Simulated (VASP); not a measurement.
Write the native input for VASP 6.6.1 that does the following.

```
Task                               : single point
Functional                         : HSE06
Potentials or basis                : VASP PAW PBE potentials, release 64 (Ga_d, P)
Cutoff                             : 520 eV
k mesh                             : 6 × 6 × 4
Occupations                        : fermi-dirac, width 0.02 eV
Spin                               : no spin polarisation
Dipole correction                  : no
Grid for exact exchange (PRECFOCK) : Normal
Further INCAR settings             : ALGO = Normal; EDIFF = 1e-06; NBANDS = 26
Share of exact exchange            : 0.25
Screening parameter                : 0.2079 1/Å
```

Crystal: GaP.

```
Ga P
1.0
     3.99334    0.00000    0.00000
    -1.99667    3.45834    0.00000
     0.00000    0.00000    5.92895
Ga P
2 2
Direct
  0.33333 0.66667 0.25000
  0.66667 0.33333 0.75000
  0.66667 0.33333 0.25000
  0.33333 0.66667 0.75000
```

One way to write it, as run:

POSCAR

```
GaP
1.0
    3.9933436661      0.0000000000      0.0000000000
   -1.9966718331      3.4583370609      0.0000000000
    0.0000000000      0.0000000000      5.9289526851
Ga P
2 2
Direct
    0.3333333333      0.6666666667      0.2500000000
    0.6666666667      0.3333333333      0.7500000000
    0.6666666667      0.3333333333      0.2500000000
    0.3333333333      0.6666666667      0.7500000000
```

INCAR.step1

```
PREC = Accurate
ENCUT = 520
EDIFF = 1E-5
ISMEAR = -1
SIGMA = 0.02
LREAL = False
LASPH = True
NELM = 100
ALGO = Normal
ISIF = 2
LWAVE = True
LCHARG = False
NBANDS = 26
GGA = PE
KPAR = 4
```

INCAR.step2

```
PREC = Accurate
ENCUT = 520
EDIFF = 1E-6
ISMEAR = -1
SIGMA = 0.02
LREAL = False
LASPH = True
NELM = 100
ALGO = Normal
ISIF = 2
LWAVE = False
LCHARG = False
GGA = PE
LHFCALC = True
HFSCREEN = 0.2079
PRECFOCK = Normal
NBANDS = 26
ISTART = 1
KPAR = 4
```

KPOINTS

```
Automatic mesh
0
Gamma
  6 6 4
```

Potentials or basis: VASP PAW PBE potentials, release 64 (Ga_d, P).

Run with:

```sh
$ cat potpaw_PBE.64/Ga_d/POTCAR potpaw_PBE.64/P/POTCAR > POTCAR
$ cp INCAR.step1 INCAR
$ mpirun -np 4 vasp_std > vasp.out
$ cp INCAR.step2 INCAR
$ mpirun -np 4 vasp_std > vasp.out
```

Results of the run:

```
Pressure               : 0.3 GPa
Band gap on the k mesh : zero (bands 18 and 19 overlap by 0.78 eV)
```

Caveat: the PAW data sets were made with another functional, which shifts forces and pressure a little.

It took 47 min on 4 MPI ranks on Intel(R) Xeon(R) Platinum 8488C (Sapphire Rapids), on a shared host, peak memory 0.35 GiB a rank.
